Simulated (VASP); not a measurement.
# MnF2 (P4_2/mnm) in VASP: notebook, part 2 of 2

VASP 6.6.1.

## 4. Single point, PBE

This run uses another cell than the first one, of 10.74 Å³/atom.

Input file INCAR:

```
SYSTEM = MnF2
PREC = Accurate
ENCUT = 520
EDIFF = 1E-7
ISMEAR = 0
SIGMA = 0.1
LREAL = .False.
LASPH = .True.
NELM = 80
ALGO = Normal
ISIF = 2
LWAVE = .False.
LCHARG = .False.
GGA = PE
NBANDS = 36
```

Input file KPOINTS:

```
regular mesh
0
Gamma
  8 8 14
  0 0 0
```

Input file POSCAR:

```
MnF2
1.0
    4.8789824191      0.0000000000      0.0000000000
    0.0000000000      4.8789824191      0.0000000000
    0.0000000000      0.0000000000      2.7058293687
Mn F
2 4
Direct
    0.0000000000      0.0000000000      0.0000000000
    0.5000000000      0.5000000000      0.5000000000
    0.2877468823      0.2877468823      0.0000000000
    0.2122531177      0.7877468823      0.5000000000
    0.7122531177      0.7122531177      0.0000000000
    0.7877468823      0.2122531177      0.5000000000
```

Potentials or basis: VASP PAW PBE potentials, release 64 (Mn_pv, F).

Run with:

```
cat potpaw_PBE.64/Mn_pv/POTCAR potpaw_PBE.64/F/POTCAR > POTCAR
mpirun -np 1 vasp_std > vasp.out
```

OUTCAR:

```text
SYSTEM = MnF2
   PREC = Accurate
   ENCUT = 520
   EDIFF = 1E-7
   ISMEAR = 0
   LREAL = .False.
   LASPH = .True.
   NELM = 80
   ISIF = 2
   GGA = PE

 ion  position               nearest neighbor table
   1  0.000  0.000  0.000-   3 1.99   5 1.99   4 1.99   6 1.99   4 1.99   6 1.99
   2  0.500  0.500  0.500-   4 1.99   6 1.99   5 1.99   3 1.99   3 1.99   5 1.99
   3  0.288  0.288  0.000-   1 1.99   2 1.99   2 1.99
   4  0.212  0.788  0.500-   2 1.99   1 1.99   1 1.99
   5  0.712  0.712  0.000-   1 1.99   2 1.99   2 1.99
   6  0.788  0.212  0.500-   2 1.99   1 1.99   1 1.99

  LATTYP: Found a simple tetragonal cell.
 ALAT       =     4.8789824191
 C/A-ratio  =     0.5545888745

  Lattice vectors:

 A1 = (   4.8789824191,   0.0000000000,   0.0000000000)
 A2 = (   0.0000000000,   4.8789824191,   0.0000000000)
 A3 = (   0.0000000000,   0.0000000000,   2.7058293687)

Analysis of symmetry for initial positions (statically):
=====================================================================
 Subroutine PRICEL returns:
 Original cell was already a primitive cell.

 Routine SETGRP: Setting up the symmetry group for a
 simple tetragonal supercell.

 Subroutine GETGRP returns: Found 16 space group operations
 (whereof  8 operations were pure point group operations)
 out of a pool of 16 trial point group operations.

The static configuration has the point symmetry D_2h.
 The point group associated with its full space group is D_4h.

Analysis of symmetry for dynamics (positions and initial velocities):
=====================================================================
 Subroutine PRICEL returns:
 Original cell was already a primitive cell.

 Routine SETGRP: Setting up the symmetry group for a
 simple tetragonal supercell.

 Subroutine GETGRP returns: Found 16 space group operations
 (whereof  8 operations were pure point group operations)
 out of a pool of 16 trial point group operations.

The dynamic configuration has the point symmetry D_2h.
 The point group associated with its full space group is D_4h.

 Subroutine INISYM returns: Found 16 space group operations
 (whereof  8 operations are pure point group operations),
 and found     1 'primitive' translations

----------------------------------------------------------------------------------------

                                     Primitive cell

  volume of cell :      64.4108

  direct lattice vectors                    reciprocal lattice vectors
     4.878982419  0.000000000  0.000000000     0.204960771  0.000000000  0.000000000
     0.000000000  4.878982419  0.000000000     0.000000000  0.204960771  0.000000000
     0.000000000  0.000000000  2.705829369     0.000000000  0.000000000  0.369572454

  length of vectors
     4.878982419  4.878982419  2.705829369     0.204960771  0.204960771  0.369572454

  position of ions in fractional coordinates (direct lattice)
     0.000000000  0.000000000  0.000000000
     0.500000000  0.500000000  0.500000000
     0.287746882  0.287746882  0.000000000
     0.212253118  0.787746882  0.500000000
[... 34 lines left out ...]
 ===========================================

 Found    120 irreducible k-points:

 Following reciprocal coordinates:
            Coordinates               Weight
  0.000000  0.000000  0.000000      1.000000
  0.125000  0.000000  0.000000      4.000000
  0.250000  0.000000  0.000000      4.000000
  0.375000  0.000000  0.000000      4.000000
  0.500000  0.000000  0.000000      2.000000
  0.125000  0.125000  0.000000      4.000000
[... 16 lines left out ...]
  0.375000  0.125000  0.071429     16.000000
  0.500000  0.125000  0.071429      8.000000
 [... further k-points ...]
   k-points           NKPTS =    120   k-points in BZ     NKDIM =    120   number of bands    NBANDS=     36
   number of dos      NEDOS =    301   number of ions     NIONS =      6
   total plane-waves  NPLWV =  25920
   dimension x,y,z NGX =    36 NGY =   36 NGZ =   20
   dimension x,y,z NGXF=    72 NGYF=   72 NGZF=   40
   ions per type =               2   4
   NGX,Y,Z   is equivalent  to a cutoff of  12.27, 12.27, 12.29 a.u.
   NGXF,Y,Z  is equivalent  to a cutoff of  24.53, 24.53, 24.58 a.u.
 SYSTEM =  MnF2
   PREC   = accura    normal or accurate (medium, high low for compatibility)
   ISTART =      0    job   : 0-new  1-cont  2-samecut
   ICHARG =      2    charge: 1-file 2-atom 10-const
   ISPIN  =      1    spin polarized calculation?
   LNONCOLLINEAR =      F non collinear calculations
   LSORBIT =      F    spin-orbit coupling
   LASPH  =      T    aspherical Exc in radial PAW
   ENCUT  =  520.0 eV  38.22 Ry    6.18 a.u.   9.07  9.07  5.03*2*pi/ulx,y,z
   NELM   =     80;   NELMIN=  2; NELMDL= -5     # of ELM steps
   EDIFF  = 0.1E-06   stopping-criterion for ELM
   LREAL  =      F    real-space projection
   EDIFFG = 0.1E-05   stopping-criterion for IOM
   NSW    =      0    number of steps for IOM
   IBRION =     -1    ionic relax: 0-MD 1-quasi-New 2-CG
   NFREE  =      0    steps in history (QN), initial steepest desc. (CG)
   ISIF   =      2    stress and relaxation
   ISYM   =      2    0-nonsym 1-usesym 2-fastsym
   POTIM  = 0.5000    time-step for ionic-motion
   TEBEG  =    0.0;   TEEND  =   0.0 temperature during run
   PSTRESS=    0.0 pullay stress
   NELECT =      54.0000    total number of electrons
   NUPDOWN=      -1.0000    fix difference up-down
   EMIN   =  10.00;   EMAX   =-10.00  energy-range for DOS
   EFERMI =   0.00;   METHOD = LEGACY
   ISMEAR =     0;   SIGMA  =   0.10  broadening in eV -4-tet -1-fermi 0-gaus
   EFERMI_NEDOS =   21; number of points for ismear=-14 and -15
   IALGO  =     38    algorithm
   IMIX   =      4    mixing-type and parameters
     AMIX     =   0.40;   BMIX     =  1.00
     AMIX_MAG =   1.60;   BMIX_MAG =  1.00
  volume/ion in A,a.u.               =      10.74        72.44
  Fermi-wavevector in a.u.,A,eV,Ry     =   1.543665  2.917104 32.421353  2.382902
  Thomas-Fermi vector in A             =   2.649296
   LORBIT       =      0    0 simple, 1 ext, 2 COOP (PROOUT), +10 PAW based schemes
   GGA     = PE    functional components
   LHFCALC =     F    Hartree Fock is set to
   AEXX    =    0.0000 exact exchange contribution
   IVDW    =     0    specifies the selected vdW correction
   LEPSILON=     F    determine dielectric tensor
   LRPA    =     F    only Hartree local field effects (RPA)
 non-spin polarized calculation
 Gauss-broadening in eV      SIGMA  =   0.10
  energy-cutoff  :      520.00
  volume of cell :       64.41
 maximum number of plane-waves:      1764
   NGX = 19   NGY = 19   NGZ = 11

 number of electron      54.0000054 magnetization

 Free energy of the ion-electron system (eV)
  ---------------------------------------------------
  ext. energy  EPLUGINS =         0.00000000
  ---------------------------------------------------
  free energy    TOTEN  =       -34.35950503 eV

  energy without entropy =      -34.31404998  energy(sigma->0) =      -34.33677751

 E-fermi :   5.2873     XC(G=0): -10.8986

 val. band max:        5.2855509170   @ k =   0.3750   0.0000   0.0714
 cond. band min:       5.2900559825   @ k =   0.5000   0.0000   0.1429
 fundamental gap:      0.0045050655
 Fermi energy:         5.2872864843

 k-point     1 :       0.0000    0.0000    0.0000
  band No.  band energies     occupation
      1     -43.1838      2.00000
      2     -43.1838      2.00000
      3     -42.9375      2.00000
      4     -42.9348      2.00000
      5     -42.7611      2.00000
      6     -42.7611      2.00000
[... 925 lines left out ...]
     35      14.2599      0.00000
     36      14.2599      0.00000

 [... further k-points ...]

------------------------ aborting loop because EDIFF is reached ----------------------------------------

  FORCE on cell =-STRESS in cart. coord.  units (eV):
  Direction    XX          YY          ZZ          XY          YZ          ZX
  --------------------------------------------------------------------------------------
  -------------------------------------------------------------------------------------
  Total        0.1543821      0.1543821      0.2772817      0.0000000      0.0000000      0.0000000
  in kB        3.8401541      3.8401541      6.8972007      0.0000000      0.0000000      0.0000000
  external PRESSURE =       4.8591696 kB  Pullay stress =       0.0000000 kB

 VOLUME and BASIS-vectors are now :
 -----------------------------------------------------------------------------
  energy-cutoff  :      520.00
  volume of cell :       64.41
      direct lattice vectors                 reciprocal lattice vectors
     4.878982419  0.000000000  0.000000000     0.204960771  0.000000000  0.000000000
     0.000000000  4.878982419  0.000000000     0.000000000  0.204960771  0.000000000
     0.000000000  0.000000000  2.705829369     0.000000000  0.000000000  0.369572454

 POSITION                                       TOTAL-FORCE (eV/Angst)
 -----------------------------------------------------------------------------------
      0.00000      0.00000      0.00000         0.000000      0.000000      0.000000
      2.43949      2.43949      1.35291         0.000000      0.000000      0.000000
      1.40391      1.40391      0.00000        -0.018785     -0.018785     -0.000000
      1.03558      3.84340      1.35291         0.018785     -0.018785      0.000000
      3.47507      3.47507      0.00000         0.018785      0.018785      0.000000
      3.84340      1.03558      1.35291        -0.018785      0.018785      0.000000
 -----------------------------------------------------------------------------------
    total drift:                               -0.000000      0.000000      0.000000

  FREE ENERGIE OF THE ION-ELECTRON SYSTEM (eV)
  ---------------------------------------------------
  free  energy   TOTEN  =       -34.3595050300 eV

  energy  without entropy=      -34.3140499843  energy(sigma->0) =      -34.33677751
```

stdout:

```text
POSCAR found type information on POSCAR MnF
 POSCAR found :  2 types and       6 ions
 scaLAPACK will be used
 LDA part: xc-table for (Slater+PW92), standard interpolation
 POSCAR, INCAR and KPOINTS ok, starting setup
 FFT: planning ... GRIDC
 FFT: planning ... GRID_SOFT
 FFT: planning ... GRID
 WAVECAR not read
 entering main loop
```

Wall time 1.7 min (1 thread of Intel Xeon Platinum 8488C (Sapphire Rapids), shared host); peak memory 0.32 GiB.

Results:

- Free energy: -34.3595 eV
- Pressure: 0.5 GPa
- Largest force: 0.027 eV/Å
- Band gap on the k mesh: zero (bands 27 and 28 overlap by 0.73 eV)

Forces in eV/Å, atoms in the order of the input:
```
Mn   0.000  0.000  0.000
Mn   0.000  0.000  0.000
F   -0.019 -0.019  0.000
F    0.019 -0.019  0.000
F    0.019  0.019  0.000
F   -0.019  0.019  0.000
```

Caveat: the run has no spin polarisation; semilocal functionals often make such compounds metallic where correlation or magnetic order opens a gap, which also shifts bond lengths. With open d or f shells a metallic result of PBE can be an artefact of self-interaction; +U or a hybrid may open a gap.

## 5. Relaxation of cell and atoms, PBE

This run uses another cell than the first one, of 13.11 Å³/atom.

Input file INCAR:

```
  ALGO = Normal
  EDIFF = 1E-7
  EDIFFG = -0.05
  ENCUT = 600
  GGA = PE
  IBRION = 2
  ISIF = 3
  ISMEAR = 0
  LASPH = T
  LCHARG = F
  LREAL = F
  LWAVE = F
  NELM = 60
  NSW = 100
  PREC = Accurate
  SIGMA = 0.1
```

Input file KPOINTS:

```
k-points
0
Gamma
  4 4 6
```

Input file POSCAR:

```
MnF2
1.0
    4.8738000000      0.0000000000      0.0000000000
    0.0000000000      4.8738000000      0.0000000000
    0.0000000000      0.0000000000      3.3107000000
Mn F
2 4
Direct
    0.0000000000      0.0000000000      0.0000000000
    0.5000000000      0.5000000000      0.5000000000
    0.3053000000      0.3053000000      0.0000000000
    0.1947000000      0.8053000000      0.5000000000
    0.6947000000      0.6947000000      0.0000000000
    0.8053000000      0.1947000000      0.5000000000
```

Run with:

```
cat potpaw_PBE.64/Mn_pv/POTCAR potpaw_PBE.64/F/POTCAR > POTCAR
mpirun -np 1 vasp_std > vasp.out
```

Run time: 2.4 min. Hardware: 1 thread of Intel Xeon Platinum 8488C (Sapphire Rapids), shared host; peak memory 0.24 GiB.

Results (log left out):

```
Free energy                           : -34.2849 eV
Relaxed volume                        : 10.88 Å³/atom
Relaxed cell                          : a = 4.596 Å, b = 4.596 Å, c = 3.089 Å, α = 90.00°, β = 90.00°, γ = 90.00°
Space group after relaxing (to 0.1 Å) : P4_2/mnm (No. 136)
Energy gained by relaxing             : 133.2 meV/atom
Ionic steps                           : 5
Pressure after relaxing               : 0.2 GPa
Largest force after relaxing          : 0.025 eV/Å
Band gap on the k mesh                : zero (bands 27 and 28 overlap by 0.27 eV)
```

Forces on the atoms (eV/Å):
```
Mn   0.000  0.000  0.000
Mn   0.000  0.000  0.000
F   -0.018 -0.018  0.000
F    0.018 -0.018  0.000
F    0.018  0.018  0.000
F   -0.018  0.018  0.000
```

Stress tensor (GPa, compression positive):
```
 0.47  0.00  0.00
 0.00  0.47  0.00
 0.00  0.00 -0.45
```

Step by step:
| step | energy change (eV) | largest force (eV/Å) | pressure (GPa) | volume (Å³) |
| --- | --- | --- | --- | --- |
| 1 | 0.0000 | 0.0322 | -15.88 | 78.64 |
| 2 | -0.7784 | 0.3829 | 1.79 | 64.76 |
| 3 | -0.7839 | 0.3366 | -0.10 | 65.63 |
| 4 | -0.7988 | 0.0879 | 0.08 | 65.34 |
| 5 | -0.7994 | 0.0253 | 0.16 | 65.27 |

Final structure:
```
Mn F
1.0
     4.59637    0.00000    0.00000
     0.00000    4.59637    0.00000
     0.00000    0.00000    3.08929
Mn F
2 4
Direct
  0.00000 0.00000 0.00000
  0.50000 0.50000 0.50000
  0.30247 0.30247 0.00000
  0.19753 0.80247 0.50000
  0.69753 0.69753 0.00000
  0.80247 0.19753 0.50000
```

Levels at points of the mesh, in eV from the Fermi level:
| k point | band 23 | band 24 | band 25 | band 26 | band 27 | band 28 | band 29 | band 30 | band 31 | band 32 |
| --- | --- | --- | --- | --- | --- | --- | --- | --- | --- | --- |
| (0.00, 0.00, 0.00) | -0.72 | -0.64 | -0.46 | -0.35 | -0.35 | 0.42 | 0.42 | 1.60 | 1.60 | 2.06 |
| (0.50, 0.00, 0.00) | -0.50 | -0.50 | -0.17 | -0.17 | -0.04 | -0.04 | 1.28 | 1.28 | 1.43 | 1.43 |
| (0.50, 0.50, 0.00) | -0.71 | -0.71 | -0.33 | -0.33 | -0.01 | -0.01 | 1.06 | 1.06 | 1.59 | 1.59 |
| (0.00, 0.00, 0.50) | -0.29 | -0.29 | -0.13 | -0.13 | -0.07 | -0.07 | 1.07 | 1.07 | 1.18 | 1.18 |
| (0.50, 0.00, 0.50) | -0.70 | -0.70 | -0.04 | -0.04 | 0.08 | 0.08 | 0.64 | 0.64 | 1.87 | 1.87 |
| (0.50, 0.50, 0.50) | -0.39 | -0.39 | -0.21 | -0.21 | -0.02 | -0.02 | 1.03 | 1.03 | 1.33 | 1.33 |

Caveat: the volume moved by over 15 % at a fixed basis, so the end points are rough; the run has no spin polarisation; semilocal functionals often make such compounds metallic where correlation or magnetic order opens a gap, which also shifts bond lengths; the relaxation stopped at a loose force limit of 0.05 eV/Å, so its end isn't a converged minimum.

## 6. Relaxation of cell and atoms, PBE

Input file INCAR:

```
PREC = Accurate
ENCUT = 600
EDIFF = 1E-7
ISMEAR = 0
SIGMA = 0.1
LREAL = False
LASPH = True
NELM = 100
ALGO = Normal
ISIF = 3
LWAVE = False
LCHARG = False
GGA = PE
IBRION = 2
NSW = 100
EDIFFG = -0.002
```

Input file KPOINTS:

```
regular mesh
0
Gamma
  8 8 14
```

Input file POSCAR:

```
MnF2
1.0
    4.8619734777      0.0000000000      0.0000000000
    0.0000000000      4.8619734777      0.0000000000
    0.0000000000      0.0000000000      2.7325969992
Mn F
2 4
Direct
    0.0000000000      0.0000000000      0.0000000000
    0.5000000000      0.5000000000      0.5000000000
    0.2883425671      0.2883425671      0.0000000000
    0.2116574329      0.7883425671      0.5000000000
    0.7116574329      0.7116574329      0.0000000000
    0.7883425671      0.2116574329      0.5000000000
```

Potentials or basis: VASP PAW PBE potentials, release 64 (Mn_pv, F).

Run with:

```
cat potpaw_PBE.64/Mn_pv/POTCAR potpaw_PBE.64/F/POTCAR > POTCAR
mpirun -np 1 vasp_std > vasp.out
```

Wall time 12 min (1 thread of Intel Xeon Platinum 8488C (Sapphire Rapids), shared host); peak memory 0.36 GiB.

Results (log left out):

```yaml
Free_energy: -34.3682 eV
Relaxed_volume: 10.76 Å³/atom
Relaxed_cell: a = 4.880 Å, b = 4.880 Å, c = 2.711 Å, α = 90.00°, β = 90.00°, γ = 90.00°
Space_group_after_relaxing_to_0.1_Å: P4_2/mnm (No. 136)
Energy_gained_by_relaxing: 0.3 meV/atom
Ionic_steps: 8
Pressure_after_relaxing: 0.0 GPa
Band_gap_on_the_k_mesh: zero (bands 27 and 28 overlap by 0.72 eV)
```

The path:
| step | energy change (eV) | largest force (eV/Å) | pressure (GPa) | volume (Å³) |
| --- | --- | --- | --- | --- |
| 1 | 0.0000 | 0.0129 | 0.14 | 64.60 |
| 2 | -0.0007 | 0.0146 | -0.08 | 64.68 |
| 3 | -0.0011 | 0.0161 | -0.35 | 64.79 |
| 4 | -0.0015 | 0.0201 | -0.01 | 64.61 |
| 5 | -0.0015 | 0.0209 | 0.03 | 64.58 |
| 6 | -0.0015 | 0.0224 | 0.16 | 64.51 |
| 7 | -0.0015 | 0.0213 | 0.08 | 64.56 |
| 8 | -0.0016 | 0.0017 | 0.01 | 64.56 |

Final structure:
```cif
data_structure
_symmetry_space_group_name_H-M 'P 1'
_symmetry_Int_Tables_number 1
_cell_length_a 4.8798
_cell_length_b 4.8798
_cell_length_c 2.7113
_cell_angle_alpha 90.000
_cell_angle_beta 90.000
_cell_angle_gamma 90.000
_cell_volume 64.56
loop_
_atom_site_label
_atom_site_type_symbol
_atom_site_fract_x
_atom_site_fract_y
_atom_site_fract_z
_atom_site_occupancy
Mn1 Mn 0.00000 0.00000 0.00000 1
Mn2 Mn 0.50000 0.50000 0.50000 1
F1 F 0.28767 0.28767 0.00000 1
F2 F 0.21233 0.78767 0.50000 1
F3 F 0.71233 0.71233 0.00000 1
F4 F 0.78767 0.21233 0.50000 1
```

Levels at points of the mesh, in eV from the Fermi level:
| k point | band 23 | band 24 | band 25 | band 26 | band 27 | band 28 | band 29 | band 30 | band 31 | band 32 |
| --- | --- | --- | --- | --- | --- | --- | --- | --- | --- | --- |
| (0.00, 0.00, 0.00) | -1.83 | -1.72 | -0.69 | -0.16 | -0.16 | 0.28 | 0.39 | 1.07 | 1.07 | 2.02 |
| (0.50, 0.00, 0.00) | -1.60 | -1.60 | -0.13 | -0.13 | 0.06 | 0.06 | 0.87 | 0.87 | 1.07 | 1.07 |
| (0.50, 0.50, 0.00) | -1.78 | -1.78 | -0.15 | -0.15 | -0.06 | -0.06 | 0.83 | 0.83 | 1.06 | 1.06 |
| (0.00, 0.00, 0.50) | -0.59 | -0.59 | -0.42 | -0.42 | 0.39 | 0.39 | 1.05 | 1.05 | 1.08 | 1.08 |
| (0.50, 0.00, 0.50) | -1.01 | -1.01 | -0.24 | -0.24 | 0.33 | 0.33 | 0.46 | 0.46 | 2.01 | 2.01 |
| (0.50, 0.50, 0.50) | -0.71 | -0.71 | -0.49 | -0.49 | 0.39 | 0.39 | 1.05 | 1.05 | 1.29 | 1.29 |

Caveat: the run has no spin polarisation; semilocal functionals often make such compounds metallic where correlation or magnetic order opens a gap, which also shifts bond lengths. With open d or f shells a metallic result of PBE can be an artefact of self-interaction; +U or a hybrid may open a gap.

## 7. Overview

| task | cell | k mesh | cutoff (eV) | gap on the mesh (eV) | pressure (GPa) | relaxed volume (Å³/atom) | largest force (eV/Å) |
| --- | --- | --- | --- | --- | --- | --- | --- |
| single point | a = 4.862, b = 4.862, c = 2.733 Å, 6 atoms, atomic positions A | 4 × 4 × 6 | 520 | none | 0.5 | - | 0.03 |
| single point | a = 4.874, b = 4.874, c = 3.311 Å, 6 atoms, atomic positions B | 4 × 4 × 6 | 520 | none | -15.8 | - | 0.03 |
| single point | a = 4.879, b = 4.879, c = 2.706 Å, 6 atoms, atomic positions C | 8 × 8 × 14 | 520 | none | 0.5 | - | 0.03 |
| relaxation of cell and atoms | relaxed from a = 4.874, b = 4.874, c = 3.311 Å, 6 atoms, atomic positions B | 4 × 4 × 6 | 600 | none | 0.2 | 10.88 | 0.03 |
| relaxation of cell and atoms | relaxed from a = 4.862, b = 4.862, c = 2.733 Å, 6 atoms, atomic positions A | 8 × 8 × 14 | 600 | none | 0.0 | 10.76 | - |

Alike in all rows: level PBE; potentials or basis VASP PAW PBE potentials, release 64 (Mn_pv, F); no spin polarisation; smearing gaussian 0.1 eV.

Caveats: some runs use coarse meshes; the run has no spin polarisation; semilocal functionals often make such compounds metallic where correlation or magnetic order opens a gap, which also shifts bond lengths; the cell stands under tension (at least some runs); the volume moved by over 15 % at a fixed basis, so the end points are rough (at least some runs); the relaxation stopped at a loose force limit of 0.05 eV/Å, so its end isn't a converged minimum (at least some runs).

Total energies depend on the potentials used, so only differences within one code and one set of settings carry meaning.

The gap in the log of VASP goes by the Fermi energy; the results here count the filled bands.